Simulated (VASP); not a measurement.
# PN (Cmmm) in VASP: notebook

PN is run at these levels: PBE+D3(BJ); tasks: single point.

All numbers are computed with VASP 6.6.1; they aren't measurements. Logs are shortened: lines on timing, memory, paths and dates and some standing lists are left out, and cuts for length are marked.

### Step 1. The cell of the first run

Symmetry: Cmmm, No. 65, orthorhombic system. The conventional cell has a = 2.659 Å, b = 5.984 Å, c = 2.744 Å, α = 90.00°, β = 90.00°, γ = 90.00°. P (site symmetry mmm) has 4 N at 1.91 Å within 2.5 Å. Within 2.5 Å of N (site symmetry mmm) lie 4 P at 1.91 Å.

The cell was generated, and may not be a known phase.

### Step 2. Single point, PBE+D3(BJ), collinear spin, ferromagnetic start

INCAR

```
SYSTEM = PN
ALGO = Normal
EDIFF = 1E-6
ENCUT = 600
GGA = PE
GGA_COMPAT = .False.
ISIF = 2
ISMEAR = 0
ISPIN = 2
IVDW = 12
LASPH = .True.
LCHARG = .False.
LORBIT = 11
LREAL = .False.
LWAVE = .False.
MAGMOM = 0 1
NBANDS = 16
NELM = 200
PREC = Accurate
SIGMA = 0.1
```

KPOINTS

```
k-points
0
Gamma
  8 8 6
  0 0 0
```

POSCAR

```
PN
1.0
    1.3296991697     -2.9918111422      0.0000000000
    1.3296991697      2.9918111422      0.0000000000
    0.0000000000      0.0000000000      2.7443317649
P N
1 1
Direct
    0.0000000000      0.0000000000      0.0000000000
    0.5000000000      0.5000000000      0.5000000000
```

Potentials or basis: VASP PAW PBE potentials, release 64 (P, N).

Launch:

```bash
$ cat potpaw_PBE.64/P/POTCAR potpaw_PBE.64/N/POTCAR > POTCAR
$ mpirun -np 1 vasp_std > vasp.out
```

OUTCAR:

```text
SYSTEM = PN
   EDIFF = 1E-6
   ENCUT = 600
   GGA = PE
   ISIF = 2
   ISMEAR = 0
   ISPIN = 2
   IVDW = 12
   LASPH = .True.
   LORBIT = 11
   LREAL = .False.
   NELM = 200
   PREC = Accurate
 IVDW          = 12

 ion  position               nearest neighbor table
   1  0.000  0.000  0.000-   2 1.91   2 1.91   2 1.91   2 1.91
   2  0.500  0.500  0.500-   1 1.91   1 1.91   1 1.91   1 1.91

  LATTYP: Found a base centered orthorhombic cell.
 ALAT       =     2.6593983394
 B/A-ratio  =     2.2499909832
 C/A-ratio  =     1.0319370830

  Lattice vectors:

 A1 = (   1.3296991697,  -2.9918111422,   0.0000000000)
 A2 = (   1.3296991697,   2.9918111422,   0.0000000000)
 A3 = (   0.0000000000,   0.0000000000,   2.7443317649)

Analysis of symmetry for initial positions (statically):
=====================================================================
 Subroutine PRICEL returns:
 Original cell was already a primitive cell.

 Routine SETGRP: Setting up the symmetry group for a
 base centered orthorhombic supercell.

 Subroutine GETGRP returns: Found  8 space group operations
 (whereof  8 operations were pure point group operations)
 out of a pool of  8 trial point group operations.

The static configuration has the point symmetry D_2h.

Analysis of symmetry for dynamics (positions and initial velocities):
=====================================================================
 Subroutine PRICEL returns:
 Original cell was already a primitive cell.

 Routine SETGRP: Setting up the symmetry group for a
 base centered orthorhombic supercell.

 Subroutine GETGRP returns: Found  8 space group operations
 (whereof  8 operations were pure point group operations)
 out of a pool of  8 trial point group operations.

The dynamic configuration has the point symmetry D_2h.

Analysis of structural, dynamic, and magnetic symmetry:
=====================================================================
 Subroutine PRICEL returns:
 Original cell was already a primitive cell.

 Routine SETGRP: Setting up the symmetry group for a
 base centered orthorhombic supercell.

 Subroutine GETGRP returns: Found  8 space group operations
 (whereof  8 operations were pure point group operations)
 out of a pool of  8 trial point group operations.

The overall configuration has the point symmetry D_2h.

 Subroutine INISYM returns: Found  8 space group operations
 (whereof  8 operations are pure point group operations),
 and found     1 'primitive' translations

----------------------------------------------------------------------------------------

                                     Primitive cell

  volume of cell :      21.8350

  direct lattice vectors                    reciprocal lattice vectors
     1.329699170 -2.991811142  0.000000000     0.376024902 -0.167122848  0.000000000
     1.329699170  2.991811142  0.000000000     0.376024902  0.167122848  0.000000000
     0.000000000  0.000000000  2.744331765     0.000000000  0.000000000  0.364387430

  length of vectors
     3.273993554  3.273993554  2.744331765     0.411490915  0.411490915  0.364387430

  position of ions in fractional coordinates (direct lattice)
     0.000000000  0.000000000  0.000000000
     0.500000000  0.500000000  0.500000000

  ion indices of the primitive-cell ions
   primitive index   ion index
                 1           1
                 2           2

----------------------------------------------------------------------------------------

 KPOINTS: k-points

Automatic generation of k-mesh.
 Grid dimensions read from file:
 generate k-points for:    8    8    6

 Generating k-lattice:

  Cartesian coordinates                     Fractional coordinates (reciprocal lattice)
     0.047003113 -0.020890356  0.000000000     0.125000000  0.000000000  0.000000000
     0.047003113  0.020890356  0.000000000     0.000000000  0.125000000  0.000000000
     0.000000000  0.000000000  0.060731238     0.000000000  0.000000000  0.166666667

  Length of vectors
     0.051436364  0.051436364  0.060731238

  Shift w.r.t. Gamma in fractional coordinates (k-lattice)
     0.000000000  0.000000000  0.000000000

 Subroutine IBZKPT returns following result:
 ===========================================

 Found     84 irreducible k-points:

 Following reciprocal coordinates:
            Coordinates               Weight
  0.000000  0.000000  0.000000      1.000000
  0.125000  0.000000  0.000000      4.000000
  0.250000  0.000000  0.000000      4.000000
  0.375000  0.000000  0.000000      4.000000
  0.500000  0.000000  0.000000      2.000000
  0.125000  0.125000  0.000000      2.000000
[... 16 lines left out ...]
  0.125000  0.000000  0.166667      8.000000
  0.250000  0.000000  0.166667      8.000000
 [... further k-points ...]
   k-points           NKPTS =     84   k-points in BZ     NKDIM =     84   number of bands    NBANDS=     16
   number of dos      NEDOS =    301   number of ions     NIONS =      2
   total plane-waves  NPLWV =  18816
   dimension x,y,z NGX =    28 NGY =   28 NGZ =   24
   dimension x,y,z NGXF=    56 NGYF=   56 NGZF=   48
   ions per type =               1   1
   NGX,Y,Z   is equivalent  to a cutoff of  14.22, 14.22, 14.54 a.u.
   NGXF,Y,Z  is equivalent  to a cutoff of  28.44, 28.44, 29.08 a.u.
 SYSTEM =  PN
   PREC   = accura    normal or accurate (medium, high low for compatibility)
   ISTART =      0    job   : 0-new  1-cont  2-samecut
   ICHARG =      2    charge: 1-file 2-atom 10-const
   ISPIN  =      2    spin polarized calculation?
   LNONCOLLINEAR =      F non collinear calculations
   LSORBIT =      F    spin-orbit coupling
   LASPH  =      T    aspherical Exc in radial PAW
   ENCUT  =  600.0 eV  44.10 Ry    6.64 a.u.   6.54  6.54  5.48*2*pi/ulx,y,z
   NELM   =    200;   NELMIN=  2; NELMDL= -5     # of ELM steps
   EDIFF  = 0.1E-05   stopping-criterion for ELM
   LREAL  =      F    real-space projection
   EDIFFG = 0.1E-04   stopping-criterion for IOM
   NSW    =      0    number of steps for IOM
   IBRION =     -1    ionic relax: 0-MD 1-quasi-New 2-CG
   NFREE  =      0    steps in history (QN), initial steepest desc. (CG)
   ISIF   =      2    stress and relaxation
   ISYM   =      2    0-nonsym 1-usesym 2-fastsym
   POTIM  = 0.5000    time-step for ionic-motion
   TEBEG  =    0.0;   TEEND  =   0.0 temperature during run
   PSTRESS=    0.0 pullay stress
   NELECT =      10.0000    total number of electrons
   NUPDOWN=      -1.0000    fix difference up-down
   EMIN   =  10.00;   EMAX   =-10.00  energy-range for DOS
   EFERMI =   0.00;   METHOD = LEGACY
   ISMEAR =     0;   SIGMA  =   0.10  broadening in eV -4-tet -1-fermi 0-gaus
   EFERMI_NEDOS =   21; number of points for ismear=-14 and -15
   IALGO  =     38    algorithm
   IMIX   =      4    mixing-type and parameters
     AMIX     =   0.40;   BMIX     =  1.00
     AMIX_MAG =   1.60;   BMIX_MAG =  1.00
  volume/ion in A,a.u.               =      10.92        73.68
  Fermi-wavevector in a.u.,A,eV,Ry     =   1.261896  2.384637 21.665653  1.592381
  Thomas-Fermi vector in A             =   2.395331
   LORBIT       =     11    0 simple, 1 ext, 2 COOP (PROOUT), +10 PAW based schemes
   GGA     = PE    functional components
   LHFCALC =     F    Hartree Fock is set to
   AEXX    =    0.0000 exact exchange contribution
   IVDW    =    12    specifies the selected vdW correction
   LEPSILON=     F    determine dielectric tensor
   LRPA    =     F    only Hartree local field effects (RPA)
 spin polarized calculation
 Gauss-broadening in eV      SIGMA  =   0.10
  energy-cutoff  :      600.00
  volume of cell :       21.84
 maximum number of plane-waves:       746
 NGX is ok and might be reduce to    28
   NGX = 13   NGY = 13   NGZ = 11

 number of electron      10.0000001 magnetization       0.0198040

 number of electron      10.0000001 magnetization      -0.0000817

 Free energy of the ion-electron system (eV)
  ---------------------------------------------------
  ext. energy  EPLUGINS =         0.00000000
  ---------------------------------------------------
  free energy    TOTEN  =       -11.58347159 eV

  energy without entropy =      -11.57783157  energy(sigma->0) =      -11.58065158

 E-fermi :   8.4916     XC(G=0): -11.4150

 val. band max:        8.4519807327   @ k =  -0.2500   0.1250   0.1667
 cond. band min:       8.4947903625   @ k =   0.5000   0.1250   0.0000
 fundamental gap:      0.0428096298
 Fermi energy:         8.4916306706

 spin component 1

 k-point     1 :       0.0000    0.0000    0.0000
  band No.  band energies     occupation
      1     -11.9666      1.00000
      2       2.5952      1.00000
      3       3.6816      1.00000
      4       3.9080      1.00000
      5       4.7337      1.00000
      6      13.1414      0.00000
[... 8 lines left out ...]
     15      28.7608      0.00000
     16      31.8576      0.00000
[... 419 lines left out ...]
 k-point    24 :       0.2500    0.0000    0.1667
  band No.  band energies     occupation
      1     -10.3970      1.00000
      2      -0.9539      1.00000
      3       0.9618      1.00000
      4       4.3284      1.00000
      5       8.7103      0.00099
      6      10.0418      0.00000
[... 8 lines left out ...]
     15      31.9947      0.00000
     16      33.6930      0.00000

 [... further k-points ...]

 spin component 2

 k-point     1 :       0.0000    0.0000    0.0000
  band No.  band energies     occupation
      1     -11.9666      1.00000
      2       2.5952      1.00000
      3       3.6816      1.00000
      4       3.9080      1.00000
      5       4.7336      1.00000
      6      13.1412      0.00000
[... 8 lines left out ...]
     15      28.7606      0.00000
     16      31.8575      0.00000
[... 419 lines left out ...]
 k-point    24 :       0.2500    0.0000    0.1667
  band No.  band energies     occupation
      1     -10.3970      1.00000
      2      -0.9539      1.00000
      3       0.9618      1.00000
      4       4.3284      1.00000
      5       8.7103      0.00099
      6      10.0416      0.00000
[... 8 lines left out ...]
     15      31.9946      0.00000
     16      33.6929      0.00000

 [... further k-points ...]

------------------------ aborting loop because EDIFF is reached ----------------------------------------

 Edisp (eV)   -0.60280

 E8    (eV) :    -0.2064

  FORCE on cell =-STRESS in cart. coord.  units (eV):
  Direction    XX          YY          ZZ          XY          YZ          ZX
  --------------------------------------------------------------------------------------
  -------------------------------------------------------------------------------------
  Total      -0.13754    -0.26980    -0.62660    -0.00000     0.00000     0.00000
  in kB     -10.09247   -19.79721   -45.97783    -0.00000     0.00000     0.00000
  external pressure =      -25.29 kB  Pullay stress =        0.00 kB

 VOLUME and BASIS-vectors are now :
 -----------------------------------------------------------------------------
  energy-cutoff  :      600.00
  volume of cell :       21.84
      direct lattice vectors                 reciprocal lattice vectors
     1.329699170 -2.991811142  0.000000000     0.376024902 -0.167122848  0.000000000
     1.329699170  2.991811142  0.000000000     0.376024902  0.167122848  0.000000000
     0.000000000  0.000000000  2.744331765     0.000000000  0.000000000  0.364387430

 POSITION                                       TOTAL-FORCE (eV/Angst)
 -----------------------------------------------------------------------------------
      0.00000      0.00000      0.00000         0.000000     -0.000000      0.000000
      1.32970      0.00000      1.37217        -0.000000      0.000000      0.000000
 -----------------------------------------------------------------------------------
    total drift:                                0.000000      0.000000      0.000000

  FREE ENERGIE OF THE ION-ELECTRON SYSTEM (eV)
  ---------------------------------------------------
  free  energy   TOTEN  =       -12.1862735896 eV

  energy  without entropy=      -12.1806335745  energy(sigma->0) =      -12.18345358

 total charge

# of ion       s       p       d       tot
------------------------------------------
    1        1.116   1.173   0.000   2.289
    2        1.266   2.420   0.000   3.686
--------------------------------------------------
tot          2.382   3.593   0.000   5.975

 magnetization (x)

# of ion       s       p       d       tot
------------------------------------------
    1       -0.000  -0.000   0.000  -0.000
    2       -0.000   0.000   0.000   0.000
--------------------------------------------------
tot         -0.000  -0.000   0.000  -0.000
```

It took 53 s on 1 thread of Intel Xeon (Emerald Rapids), shared host; peak memory 0.2 GiB.

Results:

| Property | Result |
| --- | --- |
| Free energy | -12.1863 eV |
| Pressure | -2.5 GPa |
| Band gap on the k mesh | zero (filled and empty bands overlap) |
| Net moment | 0.00 μB per cell |
| Valence electrons inside the program's atomic spheres | P 2.29; N 3.69 |
| Dispersion energy per atom | -0.301 eV |

Stress tensor (GPa, compression positive):
```
-1.01  0.00  0.00
 0.00 -1.98  0.00
 0.00  0.00 -4.60
```

Levels at points of the mesh, in eV from the Fermi level:
Spin up:
```csv
k point,band 3,band 4,band 5,band 6,band 7,band 8
"(0.00, 0.00, 0.00)",-4.81,-4.58,-3.76,4.65,4.84,5.61
"(0.50, 0.00, 0.00)",-3.93,-3.82,-1.73,2.45,3.10,3.25
"(0.50, 0.50, 0.00)",-5.58,-5.10,-2.40,3.06,4.95,10.09
"(0.00, 0.00, 0.50)",-3.32,-2.48,1.43,1.81,3.90,4.24
"(0.50, 0.00, 0.50)",-10.26,-7.88,-2.24,0.66,6.02,6.52
"(0.50, 0.50, 0.50)",-5.11,-4.18,-3.50,3.39,3.55,3.98
```
Spin down:
```tsv
k point	band 3	band 4	band 5	band 6	band 7	band 8
(0.00, 0.00, 0.00)	-4.81	-4.58	-3.76	4.65	4.84	5.61
(0.50, 0.00, 0.00)	-3.93	-3.82	-1.73	2.45	3.10	3.25
(0.50, 0.50, 0.00)	-5.58	-5.10	-2.40	3.06	4.95	10.09
(0.00, 0.00, 0.50)	-3.32	-2.48	1.43	1.81	3.90	4.24
(0.50, 0.00, 0.50)	-10.26	-7.88	-2.24	0.66	6.02	6.52
(0.50, 0.50, 0.50)	-5.11	-4.18	-3.50	3.39	3.55	3.98
```

Caveat: the k points lie up to 0.38 Å⁻¹ apart, too coarse for converged energies and pressures of a metal.

### Step 3. Single point, PBE+D3(BJ)

This run uses another cell than the first one, of 14.94 Å³/atom.

INCAR

```
PREC = Accurate
ENCUT = 600
EDIFF = 1E-6
ISMEAR = 0
SIGMA = 0.1
LREAL = F
LASPH = T
NELM = 120
ALGO = Normal
ISIF = 2
LWAVE = F
LCHARG = F
GGA = PE
IVDW = 12
NBANDS = 12
GGA_COMPAT = F
```

KPOINTS

```
Automatic mesh
0
Gamma
  6 6 4
```

POSCAR

```
PN
1.0
    1.5545115800     -2.2103304700      0.0000000000
    1.5545115800      2.2103304700      0.0000000000
    0.0000000000      0.0000000000      4.3484371400
P N
1 1
Direct
    0.0000000000      0.0000000000      0.0000000000
    0.5000000000      0.5000000000      0.5000000000
```

Potentials or basis: VASP PAW PBE potentials, release 64 (P, N).

Launch:

```bash
$ cat potpaw_PBE.64/P/POTCAR potpaw_PBE.64/N/POTCAR > POTCAR
$ mpirun -np 1 vasp_std > vasp.out
```

Wall time 16 s (1 thread of Intel Xeon (Emerald Rapids), shared host); peak memory 0.16 GiB.

The run converged. Its results:

```yaml
Free_energy: -8.8387 eV
Pressure: -26.1 GPa
Band_gap_on_the_k_mesh: zero (bands 5 and 6 overlap by 3.43 eV)
Dispersion_energy_per_atom: -0.243 eV
```

Stress tensor (GPa, compression positive):
```
-23.19   0.00   0.00
  0.00 -20.42   0.00
  0.00   0.00 -34.72
```

Levels at points of the mesh, in eV from the Fermi level:
```tsv
k point	band 2	band 3	band 4	band 5	band 6	band 7	band 8	band 9
(0.00, 0.00, 0.00)	-10.70	-5.06	0.65	1.53	3.49	5.15	6.19	8.94
(0.50, 0.00, 0.00)	-9.34	-4.62	-2.10	-1.59	0.06	0.94	4.42	9.55
(0.50, 0.50, 0.00)	-6.44	-5.47	-1.69	-1.57	-1.38	1.53	3.67	5.60
(0.00, 0.00, 0.50)	-12.92	-0.75	-0.49	0.86	1.56	4.61	6.20	9.97
(0.50, 0.00, 0.50)	-8.97	-6.07	-4.29	0.73	0.84	3.22	4.82	7.99
(0.50, 0.50, 0.50)	-7.30	-4.74	-2.92	-0.71	0.05	0.15	1.69	6.73
```

Caveat: the k points lie up to 0.41 Å⁻¹ apart, too coarse for converged energies and pressures of a metal.

### Step 4. Single point, PBE+D3(BJ)

This run uses another cell than the first one, of 11.54 Å³/atom.

INCAR

```
ALGO     = Normal         # electronic algorithm
EDIFF    = 1E-6           # SCF threshold, eV
ENCUT    = 600            # plane-wave cutoff, eV
GGA      = PE             # functional
GGA_COMPAT= False        
ISIF     = 2              # what is computed and relaxed
ISMEAR   = 0              # smearing method
IVDW     = 12             # dispersion correction
LASPH    = True           # aspherical terms in the spheres
LCHARG   = False          # write CHGCAR
LREAL    = False          # projectors in reciprocal space
LWAVE    = False          # write WAVECAR
NBANDS   = 12             # bands
NELM     = 120            # most SCF steps
PREC     = Accurate       # precision mode
SIGMA    = 0.1            # smearing width, eV
```

KPOINTS

```
k-points
0
Gamma
  6 6 4
```

POSCAR

```
PN
1.0
    1.3656688175     -3.1245424388      0.0000000000
    1.3656688175      3.1245424388      0.0000000000
    0.0000000000      0.0000000000      2.7042460370
P N
1 1
Direct
    0.0000000000      0.0000000000      0.0000000000
    0.5000000000      0.5000000000      0.5000000000
```

Launch:

```bash
$ cat potpaw_PBE.64/P/POTCAR potpaw_PBE.64/N/POTCAR > POTCAR
$ mpirun -np 1 vasp_std > vasp.out
```

Run time: 9.7 s. Hardware: 1 thread of Intel Xeon (Emerald Rapids), shared host; peak memory 0.15 GiB.

Results (log left out):

| Quantity | Value |
| --- | --- |
| Free energy | -12.2642 eV |
| Pressure | -0.5 GPa |
| Band gap on the k mesh | zero (bands 5 and 6 overlap by 2.88 eV) |
| Dispersion energy per atom | -0.284 eV |

Stress tensor (GPa, compression positive):
```
-0.61  0.00  0.00
 0.00 -0.03  0.00
 0.00  0.00 -0.90
```

Levels at points of the mesh, in eV from the Fermi level:
| k point | band 1 | band 2 | band 3 | band 4 | band 5 | band 6 | band 7 | band 8 | band 9 | band 10 |
| --- | --- | --- | --- | --- | --- | --- | --- | --- | --- | --- |
| (0.00, 0.00, 0.00) | -20.35 | -5.45 | -5.42 | -5.08 | -3.89 | 4.07 | 4.62 | 4.90 | 9.98 | 10.42 |
| (0.50, 0.00, 0.00) | -17.28 | -13.91 | -4.05 | -3.69 | -2.08 | 2.35 | 3.43 | 3.46 | 10.03 | 13.78 |
| (0.50, 0.50, 0.00) | -19.80 | -8.76 | -5.68 | -5.20 | -2.87 | 2.91 | 4.92 | 9.82 | 10.25 | 12.20 |
| (0.00, 0.00, 0.50) | -17.39 | -14.16 | -3.78 | -2.78 | 0.87 | 1.52 | 2.91 | 3.48 | 9.43 | 10.28 |
| (0.50, 0.00, 0.50) | -15.16 | -10.36 | -10.34 | -8.05 | -2.42 | 0.45 | 5.99 | 6.14 | 10.29 | 10.78 |
| (0.50, 0.50, 0.50) | -17.03 | -13.41 | -4.93 | -3.91 | -3.80 | 2.76 | 2.96 | 2.99 | 10.00 | 15.42 |

Caveat: the k points lie up to 0.58 Å⁻¹ apart, too coarse for converged energies and pressures of a metal.

### Step 5. Overview

```tsv
spin	cell	k mesh	gap on the mesh (eV)	pressure (GPa)
collinear, ferromagnetic start	a = 3.274, b = 3.274, c = 2.744 Å, angles 90.0, 90.0, 132.1°, 2 atoms	8 × 8 × 6	none	-2.5
off	a = 2.702, b = 2.702, c = 4.348 Å, angles 90.0, 90.0, 109.8°, 2 atoms	6 × 6 × 4	none	-26.1
off	a = 3.410, b = 3.410, c = 2.704 Å, angles 90.0, 90.0, 132.8°, 2 atoms	6 × 6 × 4	none	-0.5
```

Alike in all rows: task single point; level PBE+D3(BJ); potentials or basis VASP PAW PBE potentials, release 64 (P, N); cutoff (eV) 600; smearing gaussian 0.1 eV.

Caveats: all runs use coarse meshes.

Total energies depend on the potentials used, so only differences within one code and one set of settings carry meaning.

The gap in the log of VASP goes by the Fermi energy; the results here count the filled bands.